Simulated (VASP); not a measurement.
# Mn (Im-3m) in VASP: a series of runs, part 2 of 2

VASP 6.6.1. The steps go on from the part before.

### Step 4. Electric field gradients, PBE, collinear spin, ferromagnetic start (11.21 Å³/atom)

This run uses another cell than the first one, of 11.21 Å³/atom.

File INCAR:

```
ALGO = Normal
EDIFF = 1E-8
ENCUT = 520
GGA = PE
ISIF = 2
ISMEAR = -1
ISPIN = 2
LASPH = True
LCHARG = False
LEFG = True
LMAXMIX = 4
LORBIT = 11
LREAL = False
LWAVE = False
MAGMOM = 4
NBANDS = 16
NELM = 150
PREC = Accurate
SIGMA = 0.03
```

File KPOINTS:

```
k-points
0
Gamma
  20 20 20
```

File POSCAR:

```
Mn
1.0
   -1.4097509611      1.4097509611      1.4097509611
    1.4097509611     -1.4097509611      1.4097509611
    1.4097509611      1.4097509611     -1.4097509611
Mn
1
Direct
    0.0000000000      0.0000000000      0.0000000000
```

Potentials or basis: VASP PAW PBE potentials, release 64 (Mn_pv).

Started as:

```sh
$ cat potpaw_PBE.64/Mn_pv/POTCAR > POTCAR
$ mpirun -np 1 vasp_std > vasp.out
```

OUTCAR:

```text
EDIFF = 1E-8
   ENCUT = 520
   GGA = PE
   ISIF = 2
   ISMEAR = -1
   ISPIN = 2
   LASPH = True
   LORBIT = 11
   LREAL = False
   NELM = 150
   PREC = Accurate

 ion  position               nearest neighbor table
   1  0.000  0.000  0.000-

  LATTYP: Found a body centered cubic cell.
 ALAT       =     2.8195019222

  Lattice vectors:

 A1 = (  -1.4097509611,   1.4097509611,   1.4097509611)
 A2 = (   1.4097509611,  -1.4097509611,   1.4097509611)
 A3 = (   1.4097509611,   1.4097509611,  -1.4097509611)

Analysis of symmetry for initial positions (statically):
=====================================================================
 Subroutine PRICEL returns:
 Original cell was already a primitive cell.

 Routine SETGRP: Setting up the symmetry group for a
 body centered cubic supercell.

 Subroutine GETGRP returns: Found 48 space group operations
 (whereof 48 operations were pure point group operations)
 out of a pool of 48 trial point group operations.

The static configuration has the point symmetry O_h .

Analysis of symmetry for dynamics (positions and initial velocities):
=====================================================================
 Subroutine PRICEL returns:
 Original cell was already a primitive cell.

 Routine SETGRP: Setting up the symmetry group for a
 body centered cubic supercell.

 Subroutine GETGRP returns: Found 48 space group operations
 (whereof 48 operations were pure point group operations)
 out of a pool of 48 trial point group operations.

[... 632 lines left out ...]
      3     -37.1654      1.00000
      4       1.8616      1.00000
      5       9.1710      1.00000
      6       9.1710      1.00000
[... 435 lines left out ...]
      5       8.2141      1.00000
      6       8.6449      1.00000
[... 8 lines left out ...]
     15      41.0705      0.00000
     16      42.7532      0.00000

 [... further k-points ...]

------------------------ aborting loop because EDIFF is reached ----------------------------------------

  FORCE on cell =-STRESS in cart. coord.  units (eV):
  Direction    XX          YY          ZZ          XY          YZ          ZX
  --------------------------------------------------------------------------------------
  -------------------------------------------------------------------------------------
  Total       -0.3972358     -0.3972358     -0.3972358      0.0000000      0.0000000     -0.0000000
  in kB      -56.7899932    -56.7899932    -56.7899932      0.0000000      0.0000000     -0.0000000
  external PRESSURE =     -56.7899932 kB  Pullay stress =       0.0000000 kB

 VOLUME and BASIS-vectors are now :
 -----------------------------------------------------------------------------
  energy-cutoff  :      520.00
  volume of cell :       11.21
      direct lattice vectors                 reciprocal lattice vectors
    -1.409750961  1.409750961  1.409750961     0.000000000  0.354672573  0.354672573
     1.409750961 -1.409750961  1.409750961     0.354672573  0.000000000  0.354672573
     1.409750961  1.409750961 -1.409750961     0.354672573  0.354672573  0.000000000

 POSITION                                       TOTAL-FORCE (eV/Angst)
 -----------------------------------------------------------------------------------
      0.00000      0.00000      0.00000         0.000000      0.000000      0.000000
 -----------------------------------------------------------------------------------
    total drift:                                0.000000      0.000000      0.000000

  FREE ENERGIE OF THE ION-ELECTRON SYSTEM (eV)
  ---------------------------------------------------
  free  energy   TOTEN  =        -8.8500483477 eV

  energy  without entropy=       -8.8434920808  energy(sigma->0) =       -8.84677021

 Electric field gradients (V/A^2)
---------------------------------------------------------------------
 ion       V_xx      V_yy      V_zz      V_xy      V_xz      V_yz
---------------------------------------------------------------------
   1      -0.000     0.000    -0.000    -0.006    -0.006    -0.006
---------------------------------------------------------------------

 Electric field gradients after diagonalization (V/A^2)
 (convention: |V_zz| > |V_xx| > |V_yy|)
----------------------------------------------------------------------
 ion       V_xx      V_yy      V_zz     asymmetry (V_yy - V_xx)/ V_zz
----------------------------------------------------------------------
   1       0.006     0.006    -0.013       0.000
----------------------------------------------------------------------

           NMR quadrupolar parameters

 Cq : quadrupolar parameter    Cq=e*Q*V_zz/h
 eta: asymmetry parameters     (V_yy - V_xx)/ V_zz
 Q  : nuclear electric quadrupole moment in mb (millibarn)
----------------------------------------------------------------------
 ion       Cq(MHz)       eta       Q (mb)
----------------------------------------------------------------------
   1      -0.000       0.000       1.000
----------------------------------------------------------------------

 total charge

# of ion       s       p       d       tot
------------------------------------------
    1        0.402   6.381   5.113  11.896

 magnetization (x)

# of ion       s       p       d       tot
------------------------------------------
    1       -0.005  -0.015   0.939   0.920
```

OSZICAR:

```text
N       E                     dE             d eps       ncg     rms          rms(c)
DAV:   1     0.838299327373E+02    0.83830E+02   -0.69670E+03 16736   0.105E+03
DAV:   2    -0.704544555044E+01   -0.90875E+02   -0.86012E+02 17944   0.269E+02
DAV:   3    -0.890817453128E+01   -0.18627E+01   -0.18574E+01 19864   0.414E+01
DAV:   4    -0.891443040677E+01   -0.62559E-02   -0.62556E-02 19856   0.236E+00
DAV:   5    -0.891446897475E+01   -0.38568E-04   -0.38568E-04 19384   0.167E-01    0.180E+01
DAV:   6    -0.878588731107E+01    0.12858E+00   -0.21006E+00 20096   0.272E+01    0.358E+00
DAV:   7    -0.884164802294E+01   -0.55761E-01   -0.13430E-01 17272   0.341E+00    0.225E+00
DAV:   8    -0.885356474370E+01   -0.11917E-01   -0.55111E-03 19328   0.109E+00    0.771E-01
DAV:   9    -0.884955161611E+01    0.40131E-02   -0.19153E-03 20432   0.632E-01    0.320E-01
DAV:  10    -0.884999245000E+01   -0.44083E-03   -0.64537E-04 18408   0.315E-01    0.876E-02
DAV:  11    -0.885004171794E+01   -0.49268E-04   -0.31819E-05 19440   0.556E-02    0.287E-02
DAV:  12    -0.885004861105E+01   -0.68931E-05   -0.10036E-05 17472   0.216E-02    0.145E-02
DAV:  13    -0.885004836753E+01    0.24352E-06   -0.23092E-06 21480   0.149E-02    0.681E-03
DAV:  14    -0.885004834368E+01    0.23846E-07   -0.30868E-07 18080   0.581E-03    0.152E-03
DAV:  15    -0.885004829700E+01    0.46679E-07   -0.18058E-08 18104   0.153E-03    0.408E-04
DAV:  16    -0.885004834525E+01   -0.48253E-07   -0.13339E-09  8504   0.312E-04    0.195E-04
DAV:  17    -0.885004834767E+01   -0.24136E-08   -0.33057E-10  8328   0.259E-04
   1 F= -.88500483E+01 E0= -.88467702E+01  d E =-.655627E-02  mag=     0.9189
```

stdout:

```text
POSCAR found type information on POSCAR Mn
 POSCAR found :  1 types and       1 ions
 scaLAPACK will be used
 LDA part: xc-table for (Slater+PW92), standard interpolation
 POSCAR, INCAR and KPOINTS ok, starting setup
 FFT: planning ... GRIDC
 FFT: planning ... GRID_SOFT
 FFT: planning ... GRID
 WAVECAR not read
 entering main loop
ion   1
```

It took 41 s on 1 thread of Intel Xeon 6975P-C (Granite Rapids), shared host; peak memory 0.18 GiB.

Results:

| Quantity | Value |
| --- | --- |
| Free energy | -8.8500 eV |
| Pressure | -5.7 GPa |
| Net moment | 0.92 μB per cell |
| Site moments | Mn +0.92 μB |
| Largest electric field gradient by atom | under 0.05 V/Å² on every atom |
| Valence electrons inside the program's atomic spheres | Mn 11.90 |

Caveat: the cell stands under tension.
